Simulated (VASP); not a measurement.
## CsCl: single point with PBE

Crystal: CsCl.

```
Cs Cl
1.0
     0.00000    3.23055    3.23055
     3.23055    0.00000    3.23055
     3.23055    3.23055    0.00000
Cs Cl
1 1
Direct
  0.00000 0.00000 0.00000
  0.50000 0.50000 0.50000
```

This cell differs from its parent crystal: Na replaced by Cs, lengths x 1.175, strained.

| Quantity | Value |
| --- | --- |
| Program | VASP 6.6.1 |
| Task | single point |
| Functional | PBE |
| Potentials or basis | VASP PAW PBE potentials, release 64 (Cs_sv, Cl) |
| Cutoff | 500 eV |
| k mesh | 6 × 6 × 6 |
| Occupations | gaussian, width 0.1 eV |
| Spin | no spin polarisation |
| Dipole correction | no |
| Further INCAR settings | ALGO = Normal; EDIFF = 1e-06; NBANDS = 15 |

| Quantity | Value |
| --- | --- |
| Pressure | 6.8 GPa |
| Band gap on the k mesh | 4.89 eV |

Levels at points of the mesh, in eV from the valence-band top:
```csv
k point,band 5,band 6,band 7,band 8,band 9,band 10,band 11,band 12
"(0.00, 0.00, 0.00)",-5.51,-0.35,-0.35,-0.35,5.43,6.77,6.77,6.77
"(0.50, 0.00, 0.00)",-5.50,-1.32,-1.02,-1.02,7.27,8.38,9.21,9.21
"(0.50, 0.50, 0.00)",-5.89,-0.17,-0.17,0.00,4.89,8.05,9.16,10.19
```

Wall time 16 s on 1 thread of Intel(R) Xeon(R) Platinum 8488C (Sapphire Rapids), with other jobs on the host, peak memory 0.2 GiB.

Caveat: the cell differs from its parent crystal (Na replaced by Cs, lengths x 1.175, strained); the cell stands under pressure; spin-orbit coupling is left out, which moves the levels of the heavy elements. A k mesh can miss the band edges.
